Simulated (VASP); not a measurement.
**CmPd3: single point with PBE+U**

Crystal: CmPd3.

```
Cm Pd
1.0
     4.18378    0.00000    0.00000
     0.00000    4.18378    0.00000
     0.00000    0.00000    4.18378
Cm Pd
1 3
Direct
  0.00000 0.00000 0.00000
  0.00000 0.50000 0.50000
  0.50000 0.50000 0.00000
  0.50000 0.00000 0.50000
```

* Program: VASP 6.6.1
* Task: single point
* Functional: PBE
* Potentials or basis: VASP PAW PBE potentials, release 64 (Cm, Pd)
* Cutoff: 520 eV
* k mesh: 8 × 8 × 8
* Occupations: gaussian, width 0.05 eV
* Spin: collinear spin
* Starting moments: [7.49, -0.02, -0.02, -0.02] μB
* Hubbard terms: Cm f U = 4.0 eV

```json
{"Pressure": "-0.2 GPa", "Net moment": "7.00 μB per cell", "Site moments": "Cm +6.90; Pd -0.03 μB", "Valence electrons inside the program's atomic spheres": "Cm 16.34; Pd 9.41"}
```

Levels at points of the mesh, in eV from the Fermi level:
Spin up:
```csv
k point,band 25,band 26,band 27,band 28,band 29,band 30
"(0.00, 0.00, 0.00)",0.03,0.03,0.03,3.59,3.59,4.11
"(0.50, 0.00, 0.00)",-1.19,-1.14,-0.62,0.03,2.23,2.23
"(0.50, 0.50, 0.00)",-1.36,-1.10,-1.01,-1.01,2.21,2.21
"(0.50, 0.50, 0.50)",-0.27,-0.27,1.23,2.58,2.58,2.58
```
Spin down:
| k point | band 17 | band 18 | band 19 | band 20 | band 21 | band 22 | band 23 | band 24 |
| --- | --- | --- | --- | --- | --- | --- | --- | --- |
| (0.00, 0.00, 0.00) | -0.43 | 0.00 | 0.00 | 0.00 | 3.14 | 3.14 | 3.14 | 3.63 |
| (0.50, 0.00, 0.00) | -1.47 | -1.21 | -1.20 | -0.76 | 0.01 | 2.92 | 2.92 | 3.48 |
| (0.50, 0.50, 0.00) | -1.58 | -1.54 | -1.54 | -1.12 | -0.52 | 2.26 | 2.26 | 3.96 |
| (0.50, 0.50, 0.50) | -0.29 | -0.29 | -0.29 | 0.77 | 2.74 | 2.74 | 2.74 | 2.88 |

Eigenvalues of the final occupation matrices:
```tsv
site	spin	trace	eigenvalues
site 1 f	1	6.95	0.99 0.99 0.99 0.99 0.99 0.99 1.00
site 1 f	2	0.11	0.01 0.01 0.01 0.02 0.02 0.02 0.02
```

It took 3.3 min on 1 thread of Intel(R) Xeon(R) 6975P-C (Granite Rapids), on a shared host, peak memory 0.32 GiB.

Caveat: the magnetic or orbital state may not be the lowest; spin-orbit coupling is left out, which moves the levels of the heavy elements; the U is typed as a test and isn't derived for this compound.
